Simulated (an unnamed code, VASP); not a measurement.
# Two plane-wave programs on HfB

```
CELL_PARAMETERS angstrom
3.34276 0.00000 0.00000
-1.67138 2.89491 0.00000
0.00000 0.00000 6.13247
ATOMIC_POSITIONS crystal
Hf 0.00000 0.00000 0.00000
Hf 0.00000 0.00000 0.50000
B 0.33333 0.66667 0.25000
B 0.66667 0.33333 0.75000
```

Alike in both runs: functional PBE; k mesh 6 × 6 × 4; occupations gaussian, width 0.1 eV; no spin polarisation.

The unnamed code relaxed the structure, and its values are those at the end. VASP's run is a single point on that final structure, the one shown.

|  | VASP | unnamed code |
| --- | --- | --- |
| version | VASP 6.6.1 | unnamed code |
| potentials or method | VASP PAW PBE potentials, release 64 (Hf_pv, B), cutoff 500 eV | scalar-relativistic, plane waves, PAW |
| valence electrons in the cell | 26 | 58 |

The unnamed code gave:

```
gap on the k mesh at the Fermi level (eV) : none
pressure (GPa)                            : 0.1
```

Problem. Estimate VASP's values.

Solution. gap on the k mesh at the Fermi level (eV): none; pressure (GPa): 0.0.

A gap of «none» marks a metal or a gap that the smearing closes. VASP's potentials hold 26 valence electrons a cell and the unnamed code's 58, so a difference there can come from the potentials and not from the codes.

The k mesh is coarse, so the values compare programs but aren't converged. Neither program's run includes spin-orbit coupling.

Run times:

|  | unnamed code | VASP |
| --- | --- | --- |
| wall time | 89 s | not given |
| run on | 1 thread | 1 core |
| processor | not recorded | Intel Xeon 6975P-C (Granite Rapids) |
| launch command | `dft run input.yaml --threads 1 --pin off --max-ram 2560MiB --backend cpu --events-out ev --progress --plain --runs-dir out` | `mpirun -np 1 vasp_std > vasp.out` |

Each run was timed once on a shared host, so it is rough. The unnamed code's time covers its whole relaxation, of 11 steps. The unnamed code was a development build.
